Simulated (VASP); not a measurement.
HfO2: single point with PBE

HfO2:

```
CELL_PARAMETERS angstrom
0.00000 2.55750 2.63422
2.55750 0.00000 2.63422
2.55750 2.55750 0.00000
ATOMIC_POSITIONS crystal
Hf 0.00000 0.00000 0.00000
O 0.25000 0.25000 0.25000
O 0.75000 0.75000 0.75000
```

This cell differs from its parent crystal: z stretched by +3 %, then relaxed in part.

- Program: VASP 6.6.1
- Task: single point
- Functional: PBE
- Potentials or basis: VASP PAW PBE potentials, release 64 (Hf_pv, O)
- Cutoff: 600 eV
- k mesh: 10 × 10 × 10
- Occupations: fermi-dirac, width 0.02 eV
- Spin: no spin polarisation

| Property | Result |
| --- | --- |
| Pressure | -12.4 GPa |
| Band gap on the k mesh | 3.44 eV (least direct gap 3.50 eV) |

Stress tensor (GPa, compression positive):
```
 -8.13   0.00   0.00
  0.00  -8.13   0.00
  0.00   0.00 -21.07
```

Levels at points of the mesh, in eV from the valence-band top:
| k point | band 9 | band 10 | band 11 | band 12 | band 13 | band 14 |
| --- | --- | --- | --- | --- | --- | --- |
| (0.00, 0.00, 0.00) | -0.93 | -0.56 | -0.56 | 3.44 | 3.77 | 5.33 |
| (0.50, 0.00, 0.00) | -2.71 | -1.89 | -1.84 | 4.23 | 4.35 | 6.34 |
| (0.50, 0.50, 0.00) | -1.45 | -1.45 | -0.30 | 3.54 | 5.09 | 5.74 |
| (0.50, 0.00, 0.50) | -1.83 | -1.33 | 0.00 | 3.50 | 5.12 | 6.16 |

Run time: 78 s on 1 thread of Intel Xeon 8481C, on a shared host, peak memory 0.22 GiB.

Caveat: the cell differs from its parent crystal (z stretched by +3 %, then relaxed in part); the stress differs along the axes, from -21 to -8 GPa; spin-orbit coupling is left out, which moves the levels of the heavy elements. A k mesh can miss the band edges.
